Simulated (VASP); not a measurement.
GdN:

```
CELL_PARAMETERS angstrom
0.00000 2.49950 2.49950
2.49950 0.00000 2.49950
2.49950 2.49950 0.00000
ATOMIC_POSITIONS crystal
Gd 0.50000 0.50000 0.50000
N 0.00000 0.00000 0.00000
```

Base run:

* Program: VASP 6.6.1
* Functional: PBEsol
* Potentials or basis: VASP PAW PBE potentials, release 64 (Gd, N)
* Cutoff: 600 eV
* k mesh: 7 × 7 × 7
* Occupations: gaussian, width 0.05 eV
* Spin: collinear spin, ferromagnetic start
* Starting moments: [3.5, 0.0] μB
* Fixed moment: 3.5 μB
* Hubbard terms: Gd f U = 5.0 eV, J = 0.9 eV

Its results: pressure -5.6 GPa; net moment 3.50 μB per cell; site moments Gd +4.45; N -0.46 μB.

Problem. The run is repeated on the same cell with these changes: fixed moment from 3.5 μB to none; moments at the start from [3.5, 0.0] to [7.0, 0.0]. What comes out?

Solution. Pressure -5.2 GPa; net moment 7.00 μB per cell; site moments Gd +6.87; N -0.11 μB.

Caveats: the cell stands under tension; the PAW data sets were made with another functional, which shifts forces and pressure a little; a cell with one magnetic atom can't hold antiferromagnetic order, which such compounds often take; the total moment is fixed, so each spin has its own Fermi level and the state may be an excited one (at least some runs).

Run times: of two timed runs behind this (PBEsol+U single point; inputs of 2 atoms), the shorter took 21 s of wall time and the longer 33 s, on one MPI rank of Intel Xeon 8481C. Launch command: `mpirun -np 1 vasp_std > vasp.out`. The hosts were shared with other jobs, which can slow a run.
